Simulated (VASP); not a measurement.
Set up this calculation in VASP 6.6.1, as the native input.

```
Task                   : single point
Functional             : r2SCAN
Potentials or basis    : VASP PAW PBE potentials, release 64 (Pb_d, O)
Cutoff                 : 520 eV
k mesh                 : 6 × 6 × 8
Occupations            : fermi-dirac, width 0.02 eV
Spin                   : no spin polarisation
Dipole correction      : no
Further INCAR settings : ALGO = Normal; EDIFF = 1e-06; NBANDS = 35
```

Crystal: PbO2.

```
CELL_PARAMETERS angstrom
4.98385 0.00000 0.00000
0.00000 4.98385 0.00000
0.00000 0.00000 3.54393
ATOMIC_POSITIONS crystal
Pb 0.00000 0.00000 0.00000
Pb 0.50000 0.50000 0.50000
O 0.30791 0.30791 0.00000
O 0.19209 0.80791 0.50000
O 0.80791 0.19209 0.50000
O 0.69209 0.69209 0.00000
```

This cell differs from its parent crystal: uniaxial z strain +4.0%.

The input as run:

POSCAR

```
PbO2
1.0
    4.9838460811      0.0000000000      0.0000000000
    0.0000000000      4.9838460811      0.0000000000
    0.0000000000      0.0000000000      3.5439271952
Pb O
2 4
Direct
    0.0000000000      0.0000000000      0.0000000000
    0.5000000000      0.5000000000      0.5000000000
    0.3079107690      0.3079107690      0.0000000000
    0.1920892310      0.8079107690      0.5000000000
    0.8079107690      0.1920892310      0.5000000000
    0.6920892310      0.6920892310      0.0000000000
```

INCAR.step1

```
  PREC = Accurate
  ENCUT = 520
  ISMEAR = -1
  SIGMA = 0.02
  LREAL = False
  LASPH = True
  NELM = 100
  NBANDS = 35
  GGA = PE
  ALGO = Normal
  EDIFF = 1E-4
  LWAVE = True
  LCHARG = False
```

INCAR.step2

```
  PREC = Accurate
  ENCUT = 520
  EDIFF = 1E-6
  ISMEAR = -1
  SIGMA = 0.02
  LREAL = False
  LASPH = True
  NELM = 100
  ALGO = Normal
  ISIF = 2
  LWAVE = False
  LCHARG = False
  METAGGA = R2SCAN
  LMIXTAU = True
  NBANDS = 35
  ISTART = 1
```

KPOINTS

```
regular mesh
0
Gamma
  6 6 8
```

Potentials or basis: VASP PAW PBE potentials, release 64 (Pb_d, O).

Command:

```bash
$ cat potpaw_PBE.64/Pb_d/POTCAR potpaw_PBE.64/O/POTCAR > POTCAR
$ cp INCAR.step1 INCAR
$ mpirun -np 1 vasp_std > vasp.out
$ cp INCAR.step2 INCAR
$ mpirun -np 1 vasp_std > vasp.out
```

It gave:

```
Pressure               : -5.5 GPa
Largest force          : 0.003 eV/Å
Band gap on the k mesh : 0.10 eV (least direct gap 0.15 eV)
```

Caveat: the cell differs from its parent crystal (uniaxial z strain +4.0%); the cell stands under tension; the structure was generated, so it needn't be the stable form of PbO2; the PAW data sets were made with another functional, which shifts forces and pressure a little; spin-orbit coupling is left out, which moves the levels of the heavy elements.

Wall time 4.8 min on 1 thread of Intel Xeon 8481C (shared host), peak memory 0.29 GiB.
